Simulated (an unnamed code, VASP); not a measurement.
Two plane-wave programs on CaH

Contents of INCAR:

```
SYSTEM = CaH
PREC = Accurate
ENCUT = 600
EDIFF = 1E-6
ISMEAR = 0
SIGMA = 0.1
LREAL = .False.
LASPH = .True.
NELM = 80
ALGO = Normal
ISIF = 3
LWAVE = .False.
LCHARG = .False.
GGA = PE
IBRION = 2
NSW = 90
EDIFFG = -0.04
```

Contents of KPOINTS:

```
Automatic mesh
0
Gamma
  6 6 4
  0 0 0
```

Contents of POSCAR:

```
CaH
1.0
    3.7188759900      0.0000000000      0.0000000000
   -1.8594380000      3.2206410800      0.0000000000
    0.0000000000      0.0000000000      4.6989756000
Ca H
2 2
Direct
    0.3333333300      0.6666666700      0.2500000000
    0.6666666700      0.3333333300      0.7500000000
    0.0000000000      0.0000000000      0.0000000000
    0.0000000000      0.0000000000      0.5000000000
```

Input for the unnamed code:

```yaml
crystal:
  lattice:
    - [3.71887599, 0.0, 0.0]
    - [-1.859438, 3.22064108, 0.0]
    - [0.0, 0.0, 4.6989756]
  atoms:
    - { symbol: Ca, position: [0.33333333, 0.66666667, 0.25] }
    - { symbol: Ca, position: [0.66666667, 0.33333333, 0.75] }
    - { symbol: H, position: [0.0, 0.0, 0.0] }
    - { symbol: H, position: [0.0, 0.0, 0.5] }
basis:
  ecutwfc: 420
kpoints:
  mp_grid: { grid: [6, 6, 4] }
hamiltonian:
  xc: pbe
scf:
  occupations: { method: gaussian, width: 0.1 }
  lower_state_search: "off"
output:
  forces: true
  stress: true
  eigenvalues: true
relax:
  adjacent_minimum: "off"
  f_tol: 0.04
  max_steps: 70
  cell: { stress_tol: 0.4 }
```

Change from the starting cell: species swapped into the FeSb type (P6_3/mmc, No. 194).

Alike in both runs: task relaxation of cell and atoms; functional PBE; k mesh 6 × 6 × 4; occupations gaussian, width 0.1 eV; no spin polarisation.

|  | VASP | unnamed code |
| --- | --- | --- |
| version | VASP 6.6.1 | unnamed code |
| potentials or method | VASP PAW PBE potentials, release 64 (Ca_sv, H) | scalar-relativistic, plane waves, PAW |
| plane-wave cutoff (eV) | 600 | 420 |
| valence electrons in the cell | 22 | 22 |

```csv
,VASP,unnamed code,unnamed code less VASP
"gap on the k mesh at the Fermi level, each at its own relaxed structure (eV)",none,none,-
relaxed volume (Å³/atom),17.40,17.33,-0.069
relaxed length of the cell vector where the two differ most in proportion (Å),5.815,5.805,-0.0104
```

A gap of «none» marks a metal or a gap that the smearing closes.

Noted on VASP's run: the volume moved by over 15 %.

Cost of the runs:

- unnamed code: 11 s of wall time on 1 thread of an Arm Neoverse V1, started by `dft run input.yaml --threads 1 --pin off --max-ram 2048MiB --backend cpu --events-out ev --progress --plain --runs-dir out`.

Each run was timed once on a shared host, so it is rough. The unnamed code's time covers its whole relaxation, of 9 steps. The unnamed code was a development build.
